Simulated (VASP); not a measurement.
Here is a VASP 6.6.1 calculation.

The input INCAR:

```
PREC     = Accurate       # precision mode
ENCUT    = 520            # plane-wave cutoff, eV
EDIFF    = 1E-7           # SCF threshold, eV
ISMEAR   = -1             # smearing method
SIGMA    = 0.02           # smearing width, eV
LREAL    = Auto         
LASPH    = True           # aspherical terms in the spheres
NELM     = 150            # most SCF steps
ALGO     = Normal         # electronic algorithm
ISIF     = 2              # what is computed and relaxed
LWAVE    = False          # write WAVECAR
LCHARG   = False          # write CHGCAR
ISPIN    = 2              # spin polarisation
MAGMOM   = 0.56 0.56 0.56 0.56 0.56 0.56 0.56 0.56 0.56 0.56 0.56 0.56 0.56 0.56 0.56 0.56 0.56 0.56 0.56 0.56 # initial moments
LORBIT   = 11             # projections on sites
GGA      = PE             # functional
IVDW     = 12             # dispersion correction
NBANDS   = 80             # bands
```

KPOINTS

```
Automatic mesh
0
Gamma
  1 1 1
```

The input POSCAR:

```
O
1.0
    8.0259570000      0.0000000000      0.0000000000
    0.0000000000      8.0259570000      0.0000000000
    0.0000000000      0.0000000000      8.0259570000
O
20
Direct
    0.5850018882      0.7279131947      0.8275025645
    0.6106561498      0.7548009540      0.6763056418
    0.9792726276      0.2849006044      0.5264543530
    0.8477493712      0.3500766326      0.5081263206
    0.0285573421      0.6756951227      0.7230290419
    0.1383137238      0.7196026592      0.8146941231
    0.6445960276      0.3011977263     -0.0408923198
    0.5947328150      0.3807645618      0.0790310738
    0.3136074614      0.5754080168      0.2520571690
    0.3186162099      0.5512613636      0.4021701088
    0.0037503316      0.2018201692      1.0697789684
    0.0689512790      0.2120494790      0.9298205809
    0.4287962171      0.0453154683      1.0151686584
    0.3850631146      0.0448420045      0.8680709353
    0.9624272844      0.6967891804      0.2697746823
    0.9156665056      0.6132726602      0.1538508118
    0.6079898011      0.9867234524      0.3760548431
    0.7026202607      1.0077427527      0.2612897129
    0.2016083565      0.9619164419      0.4427260201
    0.2872180850      1.0863875797      0.4553475679
```

Potentials or basis: VASP PAW PBE potentials, release 64 (O).

Launch:

```sh
$ cat potpaw_PBE.64/O/POTCAR > POTCAR
$ mpirun -np 1 vasp_gam > vasp.out
```

(1) What does it give for the dispersion energy per atom?

(2) What does it give for the largest force?

(3) What does it give for the pressure?

(4) What does it give for the net moment?

Results:

(1) -0.028 eV.

(2) 3.954 eV/Å.

(3) 1.4 GPa.

(4) 20.00 μB per cell.

Caveat: the k points lie up to 0.78 Å⁻¹ apart; the standard files for N, O and F lose accuracy on very short bonds.

The PBE+D3(BJ) single point behind this (20 atoms in its input) took 2.4 min on one MPI rank of Intel Xeon Platinum 8259CL (Skylake/Cascade Lake). The host was shared with other jobs.
